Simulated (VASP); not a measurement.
# SnGe3Te4 (I-43m) in VASP: single point with PBE

Aim: the single point of SnGe3Te4 with PBE.

Program: VASP 6.6.1. These are calculated values, not measurements. Logs are shortened: lines on timing, memory, paths and dates and some standing lists are left out, and cuts for length are marked.

### Step 1. The cell of the first run

The structure is cubic, space group I-43m (No. 217). Conventional cell: a = 7.599 Å, b = 7.599 Å, c = 7.599 Å, α = 90.00°, β = 90.00°, γ = 90.00°. Sn (site symmetry -43m) has 8 Te at 2.89 to 3.69 Å and 6 Ge at 3.80 Å within 3.8 Å. Ge (site symmetry -42m) has 8 Te at 3.18 to 3.45 Å and 2 Sn at 3.80 Å and 4 Ge at 3.80 Å within 4.2 Å. Te (site symmetry 3m) has 2 Sn at 2.89 to 3.69 Å and 6 Ge at 3.18 to 3.45 Å and 6 Te at 3.86 Å within 3.9 Å.

The cell was generated, and may not be a known phase.

### Step 2. Single point, PBE

File INCAR:

```
PREC = Accurate
ENCUT = 500
EDIFF = 1E-6
ISMEAR = 0
SIGMA = 0.2
LREAL = False
LASPH = True
NELM = 120
ALGO = Normal
ISIF = 2
LWAVE = False
LCHARG = False
GGA = PE
NBANDS = 50
GGA_COMPAT = False
```

File KPOINTS:

```
Automatic mesh
0
Gamma
  3 3 3
```

File POSCAR:

```
SnGe3Te4
1.0
   -3.7997195208      3.7997195208      3.7997195208
    3.7997195208     -3.7997195208      3.7997195208
    3.7997195208      3.7997195208     -3.7997195208
Sn Ge Te
1 3 4
Direct
    0.0000000000      0.0000000000      0.0000000000
    0.5000000000      0.0000000000      0.5000000000
    0.0000000000      0.5000000000      0.5000000000
    0.5000000000      0.5000000000      0.0000000000
    0.0000000000      0.0000000000      0.4390714716
    0.0000000000      0.4390714716      0.0000000000
    0.4390714716      0.0000000000      0.0000000000
    0.5609285284      0.5609285284      0.5609285284
```

Potentials or basis: VASP PAW PBE potentials, release 64 (Sn_d, Ge_d, Te).

Launch:

```console
> cat potpaw_PBE.64/Sn_d/POTCAR potpaw_PBE.64/Ge_d/POTCAR potpaw_PBE.64/Te/POTCAR > POTCAR
> mpirun -np 1 vasp_std > vasp.out
```

OUTCAR:

```text
PREC = Accurate
   ENCUT = 500
   EDIFF = 1E-6
   ISMEAR = 0
   LREAL = False
   LASPH = True
   NELM = 120
   ISIF = 2
   GGA = PE

 ion  position               nearest neighbor table
   1  0.000  0.000  0.000-   5 2.89   6 2.89   7 2.89   8 2.89   8 3.69   5 3.69   6 3.69   7 3.69

   2  0.500  0.000  0.500-   8 3.18   7 3.18   5 3.18   6 3.18
   3  0.000  0.500  0.500-   8 3.18   6 3.18   5 3.18   7 3.18
   4  0.500  0.500  0.000-   8 3.18   7 3.18   6 3.18   5 3.18
   5  0.000  0.000  0.439-   1 2.89   2 3.18   3 3.18   4 3.18   1 3.69
   6  0.000  0.439  0.000-   1 2.89   3 3.18   4 3.18   2 3.18   1 3.69
   7  0.439  0.000  0.000-   1 2.89   2 3.18   4 3.18   3 3.18   1 3.69
   8  0.561  0.561  0.561-   1 2.89   2 3.18   3 3.18   4 3.18   1 3.69

  LATTYP: Found a body centered cubic cell.
 ALAT       =     7.5994390416

  Lattice vectors:

 A1 = (  -3.7997195208,   3.7997195208,   3.7997195208)
 A2 = (   3.7997195208,  -3.7997195208,   3.7997195208)
 A3 = (   3.7997195208,   3.7997195208,  -3.7997195208)

Analysis of symmetry for initial positions (statically):
=====================================================================
 Subroutine PRICEL returns:
 Original cell was already a primitive cell.

 Routine SETGRP: Setting up the symmetry group for a
 body centered cubic supercell.

 Subroutine GETGRP returns: Found 24 space group operations
 (whereof 24 operations were pure point group operations)
 out of a pool of 48 trial point group operations.

The static configuration has the point symmetry T_d .

Analysis of symmetry for dynamics (positions and initial velocities):
=====================================================================
 Subroutine PRICEL returns:
 Original cell was already a primitive cell.

 Routine SETGRP: Setting up the symmetry group for a
 body centered cubic supercell.

 Subroutine GETGRP returns: Found 24 space group operations
 (whereof 24 operations were pure point group operations)
 out of a pool of 48 trial point group operations.

The dynamic configuration has the point symmetry T_d .

 Subroutine INISYM returns: Found 24 space group operations
 (whereof 24 operations are pure point group operations),
 and found     1 'primitive' translations

----------------------------------------------------------------------------------------

                                     Primitive cell

  volume of cell :     219.4394

  direct lattice vectors                    reciprocal lattice vectors
    -3.799719521  3.799719521  3.799719521     0.000000000  0.131588660  0.131588660
     3.799719521 -3.799719521  3.799719521     0.131588660  0.000000000  0.131588660
     3.799719521  3.799719521 -3.799719521     0.131588660  0.131588660  0.000000000

  length of vectors
     6.581307265  6.581307265  6.581307265     0.186094468  0.186094468  0.186094468

  position of ions in fractional coordinates (direct lattice)
     0.000000000  0.000000000  0.000000000
     0.500000000  0.000000000  0.500000000
     0.000000000  0.500000000  0.500000000
     0.500000000  0.500000000  0.000000000
     0.000000000  0.000000000  0.439071472
     0.000000000  0.439071472  0.000000000
     0.439071472  0.000000000  0.000000000
     0.560928528  0.560928528  0.560928528

  ion indices of the primitive-cell ions
   primitive index   ion index
                 1           1
                 2           2
                 3           3
                 4           4
                 5           5
                 6           6
                 7           7
                 8           8

----------------------------------------------------------------------------------------

 KPOINTS: Automatic mesh

Automatic generation of k-mesh.
 Grid dimensions read from file:
 generate k-points for:    3    3    3

 Generating k-lattice:

  Cartesian coordinates                     Fractional coordinates (reciprocal lattice)
     0.000000000  0.043862887  0.043862887     0.333333333  0.000000000  0.000000000
     0.043862887  0.000000000  0.043862887     0.000000000  0.333333333  0.000000000
     0.043862887  0.043862887  0.000000000     0.000000000  0.000000000  0.333333333

  Length of vectors
     0.062031489  0.062031489  0.062031489

  Shift w.r.t. Gamma in fractional coordinates (k-lattice)
     0.000000000  0.000000000  0.000000000

 Subroutine IBZKPT returns following result:
 ===========================================

 Found      4 irreducible k-points:

 Following reciprocal coordinates:
            Coordinates               Weight
  0.000000  0.000000  0.000000      1.000000
  0.333333  0.000000  0.000000     12.000000
  0.333333  0.333333  0.000000      8.000000
 -0.333333  0.333333  0.333333      6.000000
   k-points           NKPTS =      4   k-points in BZ     NKDIM =      4   number of bands    NBANDS=     50
   number of dos      NEDOS =    301   number of ions     NIONS =      8
   total plane-waves  NPLWV = 110592
   dimension x,y,z NGX =    48 NGY =   48 NGZ =   48
   dimension x,y,z NGXF=    96 NGYF=   96 NGZF=   96
   ions per type =               1   3   4
   NGX,Y,Z   is equivalent  to a cutoff of  12.12, 12.12, 12.12 a.u.
   NGXF,Y,Z  is equivalent  to a cutoff of  24.25, 24.25, 24.25 a.u.
 SYSTEM =  unknown system
   PREC   = accura    normal or accurate (medium, high low for compatibility)
   ISTART =      0    job   : 0-new  1-cont  2-samecut
   ICHARG =      2    charge: 1-file 2-atom 10-const
   ISPIN  =      1    spin polarized calculation?
   LNONCOLLINEAR =      F non collinear calculations
   LSORBIT =      F    spin-orbit coupling
   LASPH  =      T    aspherical Exc in radial PAW
   ENCUT  =  500.0 eV  36.75 Ry    6.06 a.u.  12.00 12.00 12.00*2*pi/ulx,y,z
   NELM   =    120;   NELMIN=  2; NELMDL= -5     # of ELM steps
   EDIFF  = 0.1E-05   stopping-criterion for ELM
   LREAL  =      F    real-space projection
   EDIFFG = 0.1E-04   stopping-criterion for IOM
   NSW    =      0    number of steps for IOM
   IBRION =     -1    ionic relax: 0-MD 1-quasi-New 2-CG
   NFREE  =      0    steps in history (QN), initial steepest desc. (CG)
   ISIF   =      2    stress and relaxation
   ISYM   =      2    0-nonsym 1-usesym 2-fastsym
   POTIM  = 0.5000    time-step for ionic-motion
   TEBEG  =    0.0;   TEEND  =   0.0 temperature during run
   PSTRESS=    0.0 pullay stress
   NELECT =      80.0000    total number of electrons
   NUPDOWN=      -1.0000    fix difference up-down
   EMIN   =  10.00;   EMAX   =-10.00  energy-range for DOS
   EFERMI =   0.00;   METHOD = LEGACY
   ISMEAR =     0;   SIGMA  =   0.20  broadening in eV -4-tet -1-fermi 0-gaus
   EFERMI_NEDOS =   21; number of points for ismear=-14 and -15
   IALGO  =     38    algorithm
   IMIX   =      4    mixing-type and parameters
     AMIX     =   0.40;   BMIX     =  1.00
     AMIX_MAG =   1.60;   BMIX_MAG =  1.00
  volume/ion in A,a.u.               =      27.43       185.11
  Fermi-wavevector in a.u.,A,eV,Ry     =   1.169499  2.210033 18.609077  1.367729
  Thomas-Fermi vector in A             =   2.305971
   LORBIT       =      0    0 simple, 1 ext, 2 COOP (PROOUT), +10 PAW based schemes
   GGA     = PE    functional components
   LHFCALC =     F    Hartree Fock is set to
   AEXX    =    0.0000 exact exchange contribution
   IVDW    =     0    specifies the selected vdW correction
   LEPSILON=     F    determine dielectric tensor
   LRPA    =     F    only Hartree local field effects (RPA)
 non-spin polarized calculation
 Gauss-broadening in eV      SIGMA  =   0.20
  energy-cutoff  :      500.00
  volume of cell :      219.44
 maximum number of plane-waves:      5598
   NGX = 23   NGY = 23   NGZ = 23

 number of electron      79.9999925 magnetization

 Free energy of the ion-electron system (eV)
  ---------------------------------------------------
  ext. energy  EPLUGINS =         0.00000000
  ---------------------------------------------------
  free energy    TOTEN  =       -28.57137062 eV

  energy without entropy =      -28.45267294  energy(sigma->0) =      -28.51202178

 E-fermi :   6.6536     XC(G=0):  -9.9383

 val. band max:        6.6525450385   @ k =   0.0000   0.0000   0.0000
 cond. band min:       6.7024874201   @ k =   0.3333   0.0000   0.0000
 fundamental gap:      0.0499423816
 Fermi energy:         6.6535794538

 k-point     1 :       0.0000    0.0000    0.0000
  band No.  band energies     occupation
      1     -18.6303      2.00000
      2     -18.6303      2.00000
      3     -18.6276      2.00000
      4     -18.6276      2.00000
      5     -18.6276      2.00000
      6     -18.6207      2.00000
[... 42 lines left out ...]
     49      10.3276      0.00000
     50      10.6869      0.00000

 k-point     2 :       0.3333    0.0000    0.0000
  band No.  band energies     occupation
      1     -18.6300      2.00000
      2     -18.6281      2.00000
      3     -18.6274      2.00000
      4     -18.6273      2.00000
      5     -18.6272      2.00000
      6     -18.6227      2.00000
[... 42 lines left out ...]
     49       9.8907      0.00000
     50      10.3441      0.00000

 k-point     3 :       0.3333    0.3333    0.0000
  band No.  band energies     occupation
      1     -18.6296      2.00000
      2     -18.6273      2.00000
      3     -18.6271      2.00000
      4     -18.6271      2.00000
      5     -18.6255      2.00000
      6     -18.6255      2.00000
[... 42 lines left out ...]
     49       9.3916      0.00000
     50       9.9251      0.00000

 k-point     4 :      -0.3333    0.3333    0.3333
  band No.  band energies     occupation
      1     -18.6317      2.00000
      2     -18.6275      2.00000
      3     -18.6273      2.00000
      4     -18.6273      2.00000
      5     -18.6260      2.00000
      6     -18.6241      2.00000
[... 42 lines left out ...]
     49       8.6649      0.00000
     50       9.4094      0.00000

------------------------ aborting loop because EDIFF is reached ----------------------------------------

  FORCE on cell =-STRESS in cart. coord.  units (eV):
  Direction    XX          YY          ZZ          XY          YZ          ZX
  --------------------------------------------------------------------------------------
  -------------------------------------------------------------------------------------
  Total        0.5351762      0.5351762      0.5351762     -0.0000000     -0.0000000      0.0000000
  in kB        3.9074440      3.9074440      3.9074440     -0.0000000     -0.0000000      0.0000000
  external PRESSURE =       3.9074440 kB  Pullay stress =       0.0000000 kB

 VOLUME and BASIS-vectors are now :
 -----------------------------------------------------------------------------
  energy-cutoff  :      500.00
  volume of cell :      219.44
      direct lattice vectors                 reciprocal lattice vectors
    -3.799719521  3.799719521  3.799719521     0.000000000  0.131588660  0.131588660
     3.799719521 -3.799719521  3.799719521     0.131588660  0.000000000  0.131588660
     3.799719521  3.799719521 -3.799719521     0.131588660  0.131588660  0.000000000

 POSITION                                       TOTAL-FORCE (eV/Angst)
 -----------------------------------------------------------------------------------
      0.00000      0.00000      0.00000         0.000000      0.000000     -0.000000
      0.00000      3.79972      0.00000         0.000000      0.000000     -0.000000
      3.79972      0.00000      0.00000         0.000000      0.000000     -0.000000
      0.00000      0.00000      3.79972         0.000000      0.000000     -0.000000
      1.66835      1.66835     -1.66835         0.072662      0.072662     -0.072662
      1.66835     -1.66835      1.66835         0.072662     -0.072662      0.072662
     -1.66835      1.66835      1.66835        -0.072662      0.072662      0.072662
      2.13137      2.13137      2.13137        -0.072662     -0.072662     -0.072662
 -----------------------------------------------------------------------------------
    total drift:                                0.000004      0.000004      0.000006

  FREE ENERGIE OF THE ION-ELECTRON SYSTEM (eV)
  ---------------------------------------------------
  free  energy   TOTEN  =       -28.5713706200 eV

  energy  without entropy=      -28.4526729446  energy(sigma->0) =      -28.51202178
```

Wall time 68 s (1 thread of Intel Xeon (Emerald Rapids), shared host); peak memory 0.33 GiB.

Results:

```yaml
Free_energy: -28.5714 eV
Pressure: 0.4 GPa
Largest_force: 0.126 eV/Å
Band_gap_on_the_k_mesh: zero (bands 40 and 41 overlap by 0.92 eV)
```

Forces on the atoms (eV/Å):
```
Sn   0.000  0.000  0.000
Ge   0.000  0.000  0.000
Ge   0.000  0.000  0.000
Ge   0.000  0.000  0.000
Te   0.073  0.073 -0.073
Te   0.073 -0.073  0.073
Te  -0.073  0.073  0.073
Te  -0.073 -0.073 -0.073
```

Caveat: the k points lie up to 0.39 Å⁻¹ apart, too coarse for converged energies and pressures of a metal; spin-orbit coupling is left out, which moves the levels of the heavy elements.

The gap in the log of VASP goes by the Fermi energy; the results here count the filled bands.